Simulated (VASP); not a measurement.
Input of a VASP 6.6.1 run:

Contents of INCAR:

```
SYSTEM = Ge2Sb2Te5
PREC     = Accurate       ! precision mode
ENCUT    = 500            ! plane-wave cutoff, eV
EDIFF    = 1E-6           ! SCF threshold, eV
ISMEAR   = 0              ! smearing method
SIGMA    = 0.02           ! smearing width, eV
LREAL    = .FALSE.        ! projectors in reciprocal space
LASPH    = .TRUE.         ! aspherical terms in the spheres
NELM     = 120            ! most SCF steps
ALGO     = Normal         ! electronic algorithm
ISIF     = 2              ! what is computed and relaxed
LWAVE    = .FALSE.        ! write WAVECAR
LCHARG   = .TRUE.         ! write CHGCAR
GGA      = PE             ! functional
LELF     = .TRUE.         ! ELF
LVHAR    = .TRUE.       
NBANDS   = 44             ! bands
GGA_COMPAT= .FALSE.
```

KPOINTS

```
regular mesh
0
G
  9 9 2
  0 0 0
```

File POSCAR:

```
Ge2Sb2Te5
1.0
    4.2933877925      0.0000000000      0.0000000000
   -2.1466938963      3.7181828966      0.0000000000
    0.0000000000      0.0000000000     17.6337904847
Ge Sb Te
2 2 5
Direct
    0.3333333333      0.6666666667      0.9017876881
    0.6666666667      0.3333333333      0.0982123119
    0.0000000000      0.0000000000      0.6905814104
    0.0000000000      0.0000000000      0.3094185896
    0.0000000000      0.0000000000      0.0000000000
    0.6666666667      0.3333333333      0.8059107430
    0.3333333333      0.6666666667      0.1940892570
    0.3333333333      0.6666666667      0.5935881901
    0.6666666667      0.3333333333      0.4064118099
```

Potentials or basis: VASP PAW PBE potentials, release 64 (Ge_d, Sb, Te).

Launch:

```console
$ cat potpaw_PBE.64/Ge_d/POTCAR potpaw_PBE.64/Sb/POTCAR potpaw_PBE.64/Te/POTCAR > POTCAR
$ mpirun -np 1 vasp_std > vasp.out
```

Q: Estimate the pressure.

A: -0.2 GPa.

Q: What does it give for the band gap on the k mesh?

A: 0.58 eV.

Forces in eV/Å, atoms in the order of the input:
```
Ge   0.000  0.000 -0.006
Ge   0.000  0.000  0.006
Sb   0.000  0.000  0.017
Sb   0.000  0.000 -0.017
Te   0.000  0.000  0.000
Te   0.000  0.000 -0.011
Te   0.000  0.000  0.011
Te   0.000  0.000 -0.013
Te   0.000  0.000  0.013
```

Caveat: spin-orbit coupling is left out, which moves the levels of the heavy elements; this functional lacks dispersion, which binds layers or chains, so the pressure and a relaxed spacing across them are unreliable. A k mesh can miss the band edges.

Timing: the PBE single point behind this (9 atoms in its input) took 15 min (wall time) on one MPI rank of virtual AMD Turin. The host was shared with other jobs, which can slow a run.
